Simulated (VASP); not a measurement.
Input of a VASP 6.6.1 run:

File INCAR:

```
SYSTEM = SnTePbSe
ALGO = Normal ; EDIFF = 1E-6
ENCUT = 400 ; GGA = PE
GGA_COMPAT = .False. ; ISIF = 2
ISMEAR = 0 ; LASPH = .True.
LCHARG = .False. ; LREAL = .False.
LWAVE = .False. ; NBANDS = 94
NELM = 120 ; PREC = Accurate
SIGMA = 0.05
```

The input KPOINTS:

```
k-points
0
Gamma
  6 6 1
  0 0 0
```

File POSCAR:

```
SnTePbSe
1.0
    4.5324296884      0.0000000000      0.0000000000
    0.0000000000      4.5324296884      0.0000000000
    0.0000000000      0.0000000000     25.1781540007
Pb Se Sn Te
4 4 4 4
Direct
    0.0000000000      0.0000000000     -0.0001055036
    0.5000000000      0.5000000000      0.1224358846
    0.0000000000      0.0000000000      0.2432942672
    0.5000000000      0.5000000000      0.3659068134
    0.5000000000      0.5000000000     -0.0036740128
    0.0000000000      0.0000000000      0.1234093656
    0.5000000000      0.5000000000      0.2425315799
    0.0000000000      0.0000000000      0.3696813594
    0.0000000000      0.0000000000      0.4864648082
    0.5000000000      0.5000000000      0.6220052361
    0.0000000000      0.0000000000      0.7436682017
    0.5000000000      0.5000000000      0.8790884019
    0.5000000000      0.5000000000      0.4931433987
    0.0000000000      0.0000000000      0.6190983627
    0.5000000000      0.5000000000      0.7469443500
    0.0000000000      0.0000000000      0.8728471290
```

Potentials or basis: VASP PAW PBE potentials, release 64 (Pb_d, Se, Sn_d, Te).

Launch:

```bash
$ cat potpaw_PBE.64/Pb_d/POTCAR potpaw_PBE.64/Se/POTCAR potpaw_PBE.64/Sn_d/POTCAR potpaw_PBE.64/Te/POTCAR > POTCAR
$ mpirun -np 1 vasp_std > vasp.out
```

Problem. What does it give for the pressure?

Solution. -1.1 GPa.

Problem. What does it give for the band gap on the k mesh?

Solution. 0.13 eV.

Problem. What does it give for the largest force?

Solution. 0.018 eV/Å.

Forces on the atoms (eV/Å):
```
Pb   0.000  0.000 -0.002
Pb   0.000  0.000 -0.007
Pb   0.000  0.000 -0.001
Pb   0.000  0.000 -0.002
Se   0.000  0.000 -0.002
Se   0.000  0.000  0.002
Se   0.000  0.000  0.007
Se   0.000  0.000  0.000
Sn   0.000  0.000  0.018
Sn   0.000  0.000  0.013
Sn   0.000  0.000 -0.002
Sn   0.000  0.000 -0.008
Te   0.000  0.000 -0.018
Te   0.000  0.000 -0.011
Te   0.000  0.000  0.001
Te   0.000  0.000  0.013
```

Caveat: spin-orbit coupling is left out, which moves the levels of the heavy elements.

Timing: the PBE single point behind this (16 atoms in its input) needed 19 min (wall time) on one MPI rank of Intel Xeon 8259CL. The host was shared, so the time is rough.
